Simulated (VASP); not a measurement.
# Al2GaSb3 (Cmmm) in VASP: relaxation of cell and atoms with PBE

Aim: the relaxation of cell and atoms of Al2GaSb3 with PBE.

Program: VASP 6.6.1. These are calculated values, not measurements. Logs are shortened: lines on timing, memory, paths and dates and some standing lists are left out, and cuts for length are marked.

## 1. The cell of the first run

Symmetry: Cmmm, No. 65, orthorhombic system. The conventional cell has a = 6.402 Å, b = 8.763 Å, c = 6.108 Å, α = 90.00°, β = 90.00°, γ = 90.00°. Al (site symmetry 2mm) has 1 Ga at 1.92 Å and 2 Sb at 2.53 Å and 1 Al at 2.56 Å within 2.6 Å. Ga (site symmetry mmm) has 2 Sb at 1.64 Å and 2 Al at 1.92 Å within 2.2 Å. Within 2.2 Å of Sb (site symmetry m2m) lie 1 Ga at 1.64 Å. Sb (site symmetry mmm) has 2 Ga at 3.05 Å and 4 Sb at 3.47 Å and 4 Al at 3.61 Å within 4.0 Å.

The cell was generated, and may not be a known phase.

## 2. Relaxation of cell and atoms, PBE

INCAR reads:

```
SYSTEM = Al2GaSb3
PREC = Accurate
ENCUT = 570
EDIFF = 1E-7
ISMEAR = 0
SIGMA = 0.1
LREAL = .False.
LASPH = .True.
NELM = 120
ALGO = Normal
ISIF = 3
LWAVE = .False.
LCHARG = .False.
GGA = PE
IBRION = 2
NSW = 90
EDIFFG = -0.04
GGA_COMPAT = .False.
NELMIN = 4
KPAR = 8
```

KPOINTS reads:

```
Automatic mesh
0
Gamma
  4 4 4
  0 0 0
```

POSCAR reads:

```
Al2GaSb3
1.0
    3.2011626600     -4.3812772600      0.0000000000
    3.2011626600      4.3812772600      0.0000000000
    0.0000000000      0.0000000000      6.1078365300
Al Ga Sb
2 1 3
Direct
    0.2001827200      0.2001827200      0.5000000000
    0.7998172800      0.7998172800      0.5000000000
    0.5000000000      0.5000000000      0.5000000000
    0.6875991200      0.3124008800      0.5000000000
    0.3124008800      0.6875991200      0.5000000000
    0.5000000000      0.5000000000      0.0000000000
```

Potentials or basis: VASP PAW PBE potentials, release 64 (Al, Ga_d, Sb).

The run is started by

```bash
cat potpaw_PBE.64/Al/POTCAR potpaw_PBE.64/Ga_d/POTCAR potpaw_PBE.64/Sb/POTCAR > POTCAR
mpirun -np 8 vasp_std > vasp.out
```

OUTCAR:

```text
SYSTEM = Al2GaSb3
   PREC = Accurate
   ENCUT = 570
   EDIFF = 1E-7
   ISMEAR = 0
   LREAL = .False.
   LASPH = .True.
   NELM = 120
   ISIF = 3
   GGA = PE
   IBRION = 2
   NSW = 90
   EDIFFG = -0.04
   NELMIN = 4

 ion  position               nearest neighbor table
   1  0.200  0.200  0.500-   3 1.92   4 2.53   5 2.53   2 2.56   5 3.02   4 3.02
   2  0.800  0.800  0.500-   3 1.92   4 2.53   5 2.53   1 2.56   5 3.02   4 3.02
   3  0.500  0.500  0.500-   4 1.64   5 1.64   1 1.92   2 1.92   6 3.05   6 3.05
   4  0.688  0.312  0.500-   3 1.64   2 2.53   1 2.53   1 3.02   2 3.02   5 3.29   5 3.38   5 3.38
                             6 3.47   6 3.47
   5  0.312  0.688  0.500-   3 1.64   2 2.53   1 2.53   1 3.02   2 3.02   4 3.29   4 3.38   4 3.38
                             6 3.47   6 3.47
   6  0.500  0.500  0.000-   3 3.05   3 3.05   5 3.47   4 3.47   4 3.47   5 3.47

 -----------------------------------------------------------------------------
|                                                                             |
|           W    W    AA    RRRRR   N    N  II  N    N   GGGG   !!!           |
|           W    W   A  A   R    R  NN   N  II  NN   N  G    G  !!!           |
|           W    W  A    A  R    R  N N  N  II  N N  N  G       !!!           |
|           W WW W  AAAAAA  RRRRR   N  N N  II  N  N N  G  GGG   !            |
|           WW  WW  A    A  R   R   N   NN  II  N   NN  G    G                |
|           W    W  A    A  R    R  N    N  II  N    N   GGGG   !!!           |
|                                                                             |
|     The distance between some ions is very small. Please check the          |
|     nearest-neighbor list in the OUTCAR file.                               |
|     I HOPE YOU KNOW WHAT YOU ARE DOING!                                     |
|                                                                             |
 -----------------------------------------------------------------------------

  LATTYP: Found a base centered orthorhombic cell.
 ALAT       =     6.4023253200
 B/A-ratio  =     1.3686518698
 C/A-ratio  =     0.9540028388

  Lattice vectors:

 A1 = (   3.2011626600,  -4.3812772600,   0.0000000000)
 A2 = (   3.2011626600,   4.3812772600,   0.0000000000)
 A3 = (   0.0000000000,   0.0000000000,   6.1078365300)

Analysis of symmetry for initial positions (statically):
=====================================================================
 Subroutine PRICEL returns:
 Original cell was already a primitive cell.

 Routine SETGRP: Setting up the symmetry group for a
 base centered orthorhombic supercell.

 Subroutine GETGRP returns: Found  8 space group operations
 (whereof  8 operations were pure point group operations)
 out of a pool of  8 trial point group operations.

The static configuration has the point symmetry D_2h.

Analysis of symmetry for dynamics (positions and initial velocities):
[... 137 lines left out ...]
  Fermi-wavevector in a.u.,A,eV,Ry     =   0.954903  1.804505 12.406328  0.911839
  Thomas-Fermi vector in A             =   2.083692
   LORBIT       =      0    0 simple, 1 ext, 2 COOP (PROOUT), +10 PAW based schemes
   GGA     = PE    functional components
   LHFCALC =     F    Hartree Fock is set to
   AEXX    =    0.0000 exact exchange contribution
   IVDW    =     0    specifies the selected vdW correction
   LEPSILON=     F    determine dielectric tensor
   LRPA    =     F    only Hartree local field effects (RPA)
 conjugate gradient relaxation of ions
 non-spin polarized calculation
 Gauss-broadening in eV      SIGMA  =   0.10
  energy-cutoff  :      570.00
  volume of cell :      171.33
 maximum number of plane-waves:      5356
   NGX = 21   NGY = 21   NGZ = 23

--------------------------------------- Ionic step        1  -------------------------------------------

 number of electron      33.9999997 magnetization

 Free energy of the ion-electron system (eV)
  ---------------------------------------------------
  ext. energy  EPLUGINS =         0.00000000
  ---------------------------------------------------
  free energy    TOTEN  =        13.09120416 eV

  energy without entropy =       13.11415446  energy(sigma->0) =       13.10267931

 E-fermi :   5.2569     XC(G=0):  -8.4254

 val. band max:        5.2246533929   @ k =  -0.2500   0.2500   0.5000
 cond. band min:       5.2737346461   @ k =   0.5000   0.2500   0.2500
 fundamental gap:      0.0490812532
 Fermi energy:         5.2568987024
[... 555 lines left out ...]
 VOLUME and BASIS-vectors are now :
 -----------------------------------------------------------------------------
  energy-cutoff  :      570.00
  volume of cell :      537.58
      direct lattice vectors                 reciprocal lattice vectors
     4.381755422-10.244732302  0.000000000     0.114109518 -0.048805570  0.000000000
     4.381755422 10.244732302  0.000000000     0.114109518  0.048805570  0.000000000
     0.000000000  0.000000000  5.987745097     0.000000000  0.000000000  0.167007777

 POSITION                                       TOTAL-FORCE (eV/Angst)
 -----------------------------------------------------------------------------------
      0.92894      0.00000      2.99387       116.659134     -0.000000     -0.000000
      7.83457      0.00000      2.99387      -116.659134     -0.000000      0.000000
      4.38176      0.00000      2.99387         0.000000     -0.000000      0.000000
      4.38176     -9.22171      2.99387         0.000000    146.166252     -0.000000
      4.38176      9.22171      2.99387         0.000000   -146.166252      0.000000
      4.38176      0.00000      0.00000         0.000000     -0.000000      0.000000
 -----------------------------------------------------------------------------------
    total drift:                                0.000000      0.000000     -0.000000
[... 555 lines left out ...]
     20       1.7887      0.00000
     21       2.7113      0.00000

[... ionic steps 4 to 36 ...]

--------------------------------------- Ionic step       37  -------------------------------------------

 number of electron      33.9999980 magnetization

------------------------ aborting loop because EDIFF is reached ----------------------------------------
[... 75 lines left out ...]
--------------------------------------- Ionic step       39  -------------------------------------------

 number of electron      33.9999982 magnetization

 Free energy of the ion-electron system (eV)
  ---------------------------------------------------
  ext. energy  EPLUGINS =         0.00000000
  ---------------------------------------------------
  free energy    TOTEN  =       -19.74230072 eV

  energy without entropy =      -19.72203872  energy(sigma->0) =      -19.73216972

 E-fermi :   2.7220     XC(G=0):  -7.7227

 val. band max:        2.6969997918   @ k =  -0.2500   0.2500   0.5000
 cond. band min:       2.7450079449   @ k =   0.5000   0.2500   0.0000
 fundamental gap:      0.0480081531
 Fermi energy:         2.7220115295
[... 535 lines left out ...]
  FREE ENERGIE OF THE ION-ELECTRON SYSTEM (eV)
  ---------------------------------------------------
  free  energy   TOTEN  =       -19.7423007151 eV

  energy  without entropy=      -19.7220387217  energy(sigma->0) =      -19.73216972

 reached required accuracy - stopping structural energy minimisation
```

OSZICAR:

```text
N       E                     dE             d eps       ncg     rms          rms(c)
[... 587 lines left out ...]
DAV:   1    -0.197460932387E+02   -0.49056E-02   -0.86972E-02   975   0.195E+00    0.309E-01
DAV:   2    -0.197433464702E+02    0.27468E-02   -0.47502E-03  1054   0.600E-01    0.180E-01
DAV:   3    -0.197423126543E+02    0.10338E-02   -0.27853E-03   996   0.316E-01    0.445E-02
DAV:   4    -0.197423006945E+02    0.11960E-04   -0.48582E-04   972   0.140E-01    0.196E-02
DAV:   5    -0.197423001340E+02    0.56049E-06   -0.22902E-05  1080   0.400E-02    0.827E-03
DAV:   6    -0.197423005907E+02   -0.45668E-06   -0.49147E-06   977   0.192E-02    0.349E-03
DAV:   7    -0.197423007321E+02   -0.14137E-06   -0.96530E-07  1033   0.536E-03    0.888E-04
DAV:   8    -0.197423007151E+02    0.16966E-07   -0.12748E-07   511   0.241E-03
  39 F= -.19742301E+02 E0= -.19732170E+02  d E =-.111309E-02
```

Run time: 7.6 min. Hardware: 8 MPI ranks of Intel Xeon Platinum 8488C (Sapphire Rapids), shared host; peak memory 0.4 GiB.

Results:

```yaml
Free_energy: -19.7423 eV
Relaxed_volume: 36.95 Å³/atom
Relaxed_cell: a = 6.436 Å, b = 6.436 Å, c = 5.399 Å, α = 90.00°, β = 90.00°, γ = 97.47°
Space_group_after_relaxing_to_0.1_Å: Cmmm (No. 65)
Pressure_after_relaxing: 0.0 GPa
Largest_force_after_relaxing: 0.009 eV/Å
Band_gap_on_the_k_mesh: zero (bands 17 and 18 overlap by 0.73 eV)
```

Forces in eV/Å, atoms in the order of the input:
```
Al  -0.009  0.000  0.000
Al   0.009  0.000  0.000
Ga   0.000  0.000  0.000
Sb   0.000  0.003  0.000
Sb   0.000 -0.003  0.000
Sb   0.000  0.000  0.000
```

Stress tensor (GPa, compression positive):
```
 0.07  0.00  0.00
 0.00 -0.07  0.00
 0.00  0.00  0.00
```

Final structure:
```
Al Ga Sb
1.0
     4.24468   -4.83761    0.00000
     4.24468    4.83761    0.00000
     0.00000    0.00000    5.39854
Al Ga Sb
2 1 3
Direct
  0.20825 0.20825 0.50000
  0.79175 0.79175 0.50000
  0.50000 0.50000 0.50000
  0.79505 0.20495 0.50000
  0.20495 0.79505 0.50000
  0.50000 0.50000 0.00000
```

Caveat: the volume moved by over 15 % at a fixed basis, so the end points are rough; semilocal functionals underestimate gaps, and a narrow one can read as zero; spin-orbit coupling is left out, which moves the levels of the heavy elements.

The gap in the log of VASP goes by the Fermi energy; the results here count the filled bands.